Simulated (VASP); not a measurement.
Fe:

```xyz
1
Lattice="2.3343 0.0000 0.0000 0.0000 2.3343 0.0000 0.0000 0.0000 2.3343" Properties=species:S:1:pos:R:3 pbc="T T T"
Fe    0.0000    0.0000    0.0000
```

```yaml
Program: VASP 6.6.1
Task: relaxation of cell and atoms
Functional: revPBE
Potentials_or_basis: VASP PAW PBE potentials, release 64 (Fe)
Cutoff: 600 eV
k_mesh: 13 × 13 × 13
Occupations: fermi-dirac, width 0.1 eV
Spin: no spin polarisation
```

At the start: pressure -11.7 GPa; volume 12.72 Å³/atom.

Question: Where does the relaxation end?

Answer: Over 3 steps the energy falls by 34.3 meV/atom and the volume is 11.85 Å³/atom (-6.8 %); space group Pm-3m (No. 221, to 0.05 Å).

The path:
| step | energy change (eV) | largest force (eV/Å) | pressure (GPa) | volume (Å³) |
| --- | --- | --- | --- | --- |
| 1 | 0.0000 | 0.0000 | -11.71 | 12.72 |
| 2 | -0.0012 | 0.0000 | 14.93 | 11.08 |
| 3 | -0.0343 | 0.0000 | -0.13 | 11.85 |

Final structure:
```
CELL_PARAMETERS angstrom
2.27985 0.00000 0.00000
0.00000 2.27985 0.00000
0.00000 0.00000 2.27985
ATOMIC_POSITIONS crystal
Fe 0.00000 0.00000 0.00000
```

Caveat: the PAW data sets were made with another functional, which shifts forces and pressure a little; the run has no spin polarisation.

Time and hardware: the revPBE cell relaxation behind this took 14 s (wall time) on one MPI rank of Intel Xeon Platinum 8488C (Sapphire Rapids). Launch command: `mpirun -np 1 vasp_std > vasp.out`. The host was shared with other jobs, which can slow a run.
